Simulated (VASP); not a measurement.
# Ga16Sb16H (a cell with a defect) in VASP: single point with PBE

Aim: the single point of Ga16Sb16H (a cell with a defect) with PBE.

Program: VASP 6.6.1. These are calculated values, not measurements. Logs are shortened: lines on timing, memory, paths and dates and some standing lists are left out, and cuts for length are marked.

## (1) The cell of the first run

The cell holds a defect, 33 atoms: a = 10.622 Å, b = 10.622 Å, c = 10.622 Å, α = 109.47°, β = 109.47°, γ = 109.47°.

## (2) Single point, PBE

Input file INCAR:

```
PREC = Accurate
ENCUT = 400
EDIFF = 1E-6
ISMEAR = -1
SIGMA = 0.01
LREAL = Auto
LASPH = T
NELM = 120
ALGO = Normal
ISIF = 2
LWAVE = F
LCHARG = T
GGA = PE
LELF = T
LVHAR = T
NBANDS = 166
NELECT = 288.0
GGA_COMPAT = F
```

Input file KPOINTS:

```
Automatic mesh
0
Gamma
  1 1 1
```

Input file POSCAR:

```
Ga16Sb16H
1.0
   -6.1326088200      6.1326088200     -6.1326088200
    6.1326088200      6.1326088200      6.1326088200
    6.1326088200     -6.1326088200     -6.1326088200
Ga Sb H
16 16 1
Direct
   -0.0111353099      0.0068713008     -0.0111651504
   -0.0268945085      0.2381303036      0.7338804140
    0.0227673905      0.5226341830      0.5325096702
   -0.0182406058      0.7391510910      0.2409653124
    0.2342287014      0.0068894823      0.7424324025
    0.2521994383      0.2415055392      0.4911969096
    0.2312724554      0.5033256793      0.2382038449
    0.2697502888      0.7707625969      0.0310056463
    0.5139535380      0.0145342712      0.5253079227
    0.4767567255      0.2416502574      0.2391295520
    0.4815010360      0.5030488803     -0.0112194503
    0.4829112841      0.7395911973      0.7363653271
    0.7646324978     -0.0033313718      0.2587973645
    0.7309398221      0.2388697116      0.0249072629
    0.7643970352      0.5094147681      0.7720105161
    0.7270051997      0.7125249022      0.4878943184
    0.0060855830     -0.0056288443      0.2378663050
   -0.0216924809      0.2557610547     -0.0063915702
    0.0241885638      0.5182181993      0.7847709908
   -0.0046749272      0.7495301160      0.4977132228
    0.2385209204     -0.0044939276     -0.0111864301
    0.2336944263      0.2554807499      0.7381604033
    0.2442066735      0.4889715108      0.4853229820
    0.2581537558      0.7726177617      0.2781350564
    0.4895316313     -0.0016519886      0.7628575599
    0.5217332613      0.2636180698      0.5136941867
    0.4742506958      0.4840711493      0.2285257451
    0.5123272317      0.7661590912      0.0035589258
    0.7408846925     -0.0288392763      0.4945913051
    0.7579277656      0.2608368717      0.3310232333
    0.7330005275      0.4846766828      0.0049611839
    0.7443592334      0.7462496197      0.7534084002
    0.7441265429      0.2490041424      0.4908659737
```

Potentials or basis: VASP PAW PBE potentials, release 64 (Ga_d, Sb, H).

The run is started by

```sh
cat potpaw_PBE.64/Ga_d/POTCAR potpaw_PBE.64/Sb/POTCAR potpaw_PBE.64/H/POTCAR > POTCAR
mpirun -np 1 vasp_gam > vasp.out
```

OUTCAR:

```text
PREC = Accurate
   ENCUT = 400
   EDIFF = 1E-6
   ISMEAR = -1
   LREAL = Auto
   LASPH = T
   NELM = 120
   ISIF = 2
   GGA = PE
   NELECT = 288.0

 ion  position               nearest neighbor table
   1  0.989  0.007  0.989-  32 2.63  17 2.64  18 2.67  21 2.69
   2  0.973  0.238  0.734-  29 2.63  19 2.66  18 2.68  22 2.70
   3  0.023  0.523  0.533-  20 2.65  30 2.65  23 2.67  19 2.69
   4  0.982  0.739  0.241-  31 2.62  20 2.65  17 2.65  24 2.71
   5  0.234  0.007  0.742-  20 2.63  21 2.65  22 2.66  25 2.68
   6  0.252  0.242  0.491-  17 2.64  22 2.65  23 2.68  26 2.71
[... 17 lines left out ...]
  24  0.258  0.773  0.278-   9 2.64   7 2.65   8 2.66   4 2.71
  25  0.490  0.998  0.763-  12 2.64  14 2.64   9 2.68   5 2.68
  26  0.522  0.264  0.514-  15 2.65   9 2.66  10 2.71   6 2.71  30 3.65
  27  0.474  0.484  0.229-  10 2.62  16 2.64  11 2.64   7 2.69
  28  0.512  0.766  0.004-  13 2.62  11 2.65  12 2.65   8 2.70
  29  0.741  0.971  0.495-   2 2.63  16 2.68  13 2.69   9 2.70
  30  0.758  0.261  0.331-  33 1.79   3 2.65  13 2.68  10 2.73  14 3.09  26 3.65
  31  0.733  0.485  0.005-   4 2.62  14 2.68  15 2.69  11 2.70
  32  0.744  0.746  0.753-   1 2.63  16 2.66  15 2.66  12 2.70
  33  0.744  0.249  0.491-  30 1.79

  LATTYP: Found a body centered cubic cell.
 ALAT       =    12.2652176400

  Lattice vectors:

 A1 = (  -6.1326088200,   6.1326088200,  -6.1326088200)
 A2 = (   6.1326088200,   6.1326088200,   6.1326088200)
 A3 = (   6.1326088200,  -6.1326088200,  -6.1326088200)

Analysis of symmetry for initial positions (statically):
=====================================================================
 Subroutine PRICEL returns:
 Original cell was already a primitive cell.

 Routine SETGRP: Setting up the symmetry group for a
 body centered cubic supercell.

 Subroutine GETGRP returns: Found  1 space group operations
 (whereof  1 operations were pure point group operations)
 out of a pool of 48 trial point group operations.

The static configuration has the point symmetry C_1 .

Analysis of symmetry for dynamics (positions and initial velocities):
=====================================================================
 Subroutine PRICEL returns:
 Original cell was already a primitive cell.

 Routine SETGRP: Setting up the symmetry group for a
 body centered cubic supercell.

 Subroutine GETGRP returns: Found  1 space group operations
 (whereof  1 operations were pure point group operations)
 out of a pool of 48 trial point group operations.

The dynamic configuration has the point symmetry C_1 .

 Subroutine INISYM returns: Found  1 space group operations
 (whereof  1 operations are pure point group operations),
 and found     1 'primitive' translations

----------------------------------------------------------------------------------------

                                     Primitive cell

  volume of cell :     922.5625

  direct lattice vectors                    reciprocal lattice vectors
    -6.132608820  6.132608820 -6.132608820     0.000000000  0.081531370 -0.081531370
     6.132608820  6.132608820  6.132608820     0.081531370  0.081531370  0.000000000
     6.132608820 -6.132608820 -6.132608820     0.081531370  0.000000000 -0.081531370

  length of vectors
    10.621990059 10.621990059 10.621990059     0.115302769  0.115302769  0.115302769

  position of ions in fractional coordinates (direct lattice)
     0.988864690  0.006871301  0.988834850
     0.973105492  0.238130304  0.733880414
     0.022767391  0.522634183  0.532509670
     0.981759394  0.739151091  0.240965312
     0.234228701  0.006889482  0.742432403
     0.252199438  0.241505539  0.491196910
[... 25 lines left out ...]
     0.744359233  0.746249620  0.753408400
     0.744126543  0.249004142  0.490865974

  ion indices of the primitive-cell ions
   primitive index   ion index
                 1           1
                 2           2
                 3           3
                 4           4
                 5           5
                 6           6
[... 25 lines left out ...]
                32          32
                33          33

----------------------------------------------------------------------------------------

 KPOINTS: Automatic mesh

Automatic generation of k-mesh.
 Grid dimensions read from file:
 generate k-points for:    1    1    1

 Generating k-lattice:

  Cartesian coordinates                     Fractional coordinates (reciprocal lattice)
     0.000000000  0.081531370 -0.081531370     1.000000000  0.000000000  0.000000000
     0.081531370  0.081531370  0.000000000     0.000000000  1.000000000  0.000000000
     0.081531370  0.000000000 -0.081531370     0.000000000  0.000000000  1.000000000

  Length of vectors
     0.115302769  0.115302769  0.115302769

  Shift w.r.t. Gamma in fractional coordinates (k-lattice)
     0.000000000  0.000000000  0.000000000

 Subroutine IBZKPT returns following result:
 ===========================================

 Found      1 irreducible k-points:

 Following reciprocal coordinates:
            Coordinates               Weight
  0.000000  0.000000  0.000000      1.000000
   k-points           NKPTS =      1   k-points in BZ     NKDIM =      1   number of bands    NBANDS=    166
   number of dos      NEDOS =    301   number of ions     NIONS =     33
   total plane-waves  NPLWV = 343000
   dimension x,y,z NGX =    70 NGY =   70 NGZ =   70
   dimension x,y,z NGXF=   140 NGYF=  140 NGZF=  140
   ions per type =              16  16   1
   NGX,Y,Z   is equivalent  to a cutoff of  10.96, 10.96, 10.96 a.u.
   NGXF,Y,Z  is equivalent  to a cutoff of  21.91, 21.91, 21.91 a.u.
 SYSTEM =  unknown system
   PREC   = accura    normal or accurate (medium, high low for compatibility)
   ISTART =      0    job   : 0-new  1-cont  2-samecut
   ICHARG =      2    charge: 1-file 2-atom 10-const
   ISPIN  =      1    spin polarized calculation?
   LNONCOLLINEAR =      F non collinear calculations
   LSORBIT =      F    spin-orbit coupling
   LASPH  =      T    aspherical Exc in radial PAW
   ENCUT  =  400.0 eV  29.40 Ry    5.42 a.u.  17.32 17.32 17.32*2*pi/ulx,y,z
   NELM   =    120;   NELMIN=  2; NELMDL= -5     # of ELM steps
   EDIFF  = 0.1E-05   stopping-criterion for ELM
   LREAL  =      T    real-space projection
   EDIFFG = 0.1E-04   stopping-criterion for IOM
   NSW    =      0    number of steps for IOM
[... 5 lines left out ...]
   TEBEG  =    0.0;   TEEND  =   0.0 temperature during run
   PSTRESS=    0.0 pullay stress
   NELECT =     288.0000    total number of electrons
   NUPDOWN=      -1.0000    fix difference up-down
   EMIN   =  10.00;   EMAX   =-10.00  energy-range for DOS
   EFERMI =   0.00;   METHOD = LEGACY
   ISMEAR =    -1;   SIGMA  =   0.01  broadening in eV -4-tet -1-fermi 0-gaus
   EFERMI_NEDOS =   21; number of points for ismear=-14 and -15
   IALGO  =     38    algorithm
   IMIX   =      4    mixing-type and parameters
     AMIX     =   0.40;   BMIX     =  1.00
     AMIX_MAG =   1.60;   BMIX_MAG =  1.00
  volume/ion in A,a.u.               =      27.96       188.66
  Fermi-wavevector in a.u.,A,eV,Ry     =   1.110556  2.098646 16.780531  1.233334
  Thomas-Fermi vector in A             =   2.247109
   LORBIT       =      0    0 simple, 1 ext, 2 COOP (PROOUT), +10 PAW based schemes
   GGA     = PE    functional components
   LHFCALC =     F    Hartree Fock is set to
   AEXX    =    0.0000 exact exchange contribution
   IVDW    =     0    specifies the selected vdW correction
   LEPSILON=     F    determine dielectric tensor
   LRPA    =     F    only Hartree local field effects (RPA)
 non-spin polarized calculation
  energy-cutoff  :      400.00
  volume of cell :      922.56
 maximum number of plane-waves:      8379
 NGX is ok and might be reduce to    70
   NGX = 35   NGY = 35   NGZ = 35

 number of electron     288.0000028 magnetization

 Free energy of the ion-electron system (eV)
  ---------------------------------------------------
  ext. energy  EPLUGINS =         0.00000000
  ---------------------------------------------------
  free energy    TOTEN  =      -120.02711915 eV

  energy without entropy =     -120.02643205  energy(sigma->0) =     -120.02677560

 E-fermi :   4.8966     XC(G=0):  -9.0599

 val. band max:        4.8364670420   @ k =   0.0000   0.0000   0.0000
 cond. band min:       4.9566487632   @ k =   0.0000   0.0000   0.0000
 fundamental gap:      0.1201817212
 Fermi energy:         4.8965579037

 k-point     1 :       0.0000    0.0000    0.0000
  band No.  band energies     occupation
      1     -10.2322      2.00000
      2     -10.2271      2.00000
      3     -10.2232      2.00000
      4     -10.2189      2.00000
      5     -10.2127      2.00000
      6     -10.2117      2.00000
[... 148 lines left out ...]
    155       6.6881      0.00000
    156       6.7029      0.00000
 [bands above 156 left out]

------------------------ aborting loop because EDIFF is reached ----------------------------------------

  FORCE on cell =-STRESS in cart. coord.  units (eV):
  Direction    XX          YY          ZZ          XY          YZ          ZX
  --------------------------------------------------------------------------------------
  -------------------------------------------------------------------------------------
  Total       13.2785084     14.7539720      9.6893496      6.7016164     -1.8766488     -3.0205657
  in kB       23.0602544     25.6226330     16.8271059     11.6384291     -3.2591008     -5.2456955
  external PRESSURE =      21.8366644 kB  Pullay stress =       0.0000000 kB

 VOLUME and BASIS-vectors are now :
 -----------------------------------------------------------------------------
  energy-cutoff  :      400.00
  volume of cell :      922.56
      direct lattice vectors                 reciprocal lattice vectors
    -6.132608820  6.132608820 -6.132608820     0.000000000  0.081531370 -0.081531370
     6.132608820  6.132608820  6.132608820     0.081531370  0.081531370  0.000000000
     6.132608820 -6.132608820 -6.132608820     0.081531370  0.000000000 -0.081531370

 POSITION                                       TOTAL-FORCE (eV/Angst)
 -----------------------------------------------------------------------------------
      0.04196      0.04232    -12.08632        -0.019755      0.007665     -0.016545
     -0.00671      2.92743     -9.00792        -0.006103     -0.008148     -0.017038
      6.33116      0.07906     -0.20019         0.014386      0.001081      0.003906
     -0.01008      9.07592     -2.96557        -0.020596      0.001679     -0.019574
      3.15886     -3.07436     -5.94723        -0.019721      0.009350     -0.005247
      2.94674      0.01538     -3.07790         0.014577     -0.028977      0.039579
[... 25 lines left out ...]
      4.63195      4.52096     -4.60877        -0.003723      0.000144     -0.001094
     -0.02610      3.08019     -6.04668         0.010238     -0.033406     -0.072774
 -----------------------------------------------------------------------------------
    total drift:                               -0.004135     -0.006878      0.000274

  FREE ENERGIE OF THE ION-ELECTRON SYSTEM (eV)
  ---------------------------------------------------
  free  energy   TOTEN  =      -120.0271191524 eV

  energy  without entropy=     -120.0264320536  energy(sigma->0) =     -120.02677560
```

It took 4.9 min on 1 thread of Intel Xeon Platinum 8488C (Sapphire Rapids), shared host; peak memory 0.67 GiB.

What came out:

```yaml
Free_energy: -120.0271 eV
Largest_force: 0.089 eV/Å
```

Forces in eV/Å, atoms in the order of the input:
```
Ga  -0.020  0.008 -0.017
Ga  -0.006 -0.008 -0.017
Ga   0.014  0.001  0.004
Ga  -0.021  0.002 -0.020
Ga  -0.020  0.009 -0.005
Ga   0.015 -0.029  0.040
Ga  -0.004  0.006 -0.007
Ga  -0.029 -0.016  0.005
Ga  -0.007  0.022  0.019
Ga  -0.001 -0.010 -0.019
Ga  -0.010  0.000 -0.015
Ga  -0.017  0.009 -0.011
Ga  -0.017 -0.005  0.014
Ga   0.001 -0.015 -0.013
Ga  -0.014 -0.011  0.031
Ga  -0.003  0.009  0.011
Sb  -0.008 -0.002  0.008
Sb   0.007  0.005 -0.007
Sb   0.022  0.007 -0.008
Sb   0.000  0.000  0.014
Sb   0.000  0.011  0.000
Sb   0.028 -0.019 -0.007
Sb   0.015  0.003  0.020
Sb   0.029  0.009 -0.019
Sb  -0.008  0.013 -0.004
Sb   0.058 -0.032  0.059
Sb  -0.004  0.010  0.000
Sb   0.007  0.002  0.015
Sb  -0.006  0.013  0.003
Sb  -0.006  0.028  0.008
Sb  -0.005  0.012 -0.008
Sb  -0.004  0.000 -0.001
H    0.010 -0.033 -0.073
```

Caveat: the k points lie up to 0.72 Å⁻¹ apart; the cell carries a net charge on a neutralising background, which shifts energy and pressure; the cell is charged against a uniform background, so pressure and absolute levels hang on convention; spin-orbit coupling is left out, which moves the levels of the heavy elements.
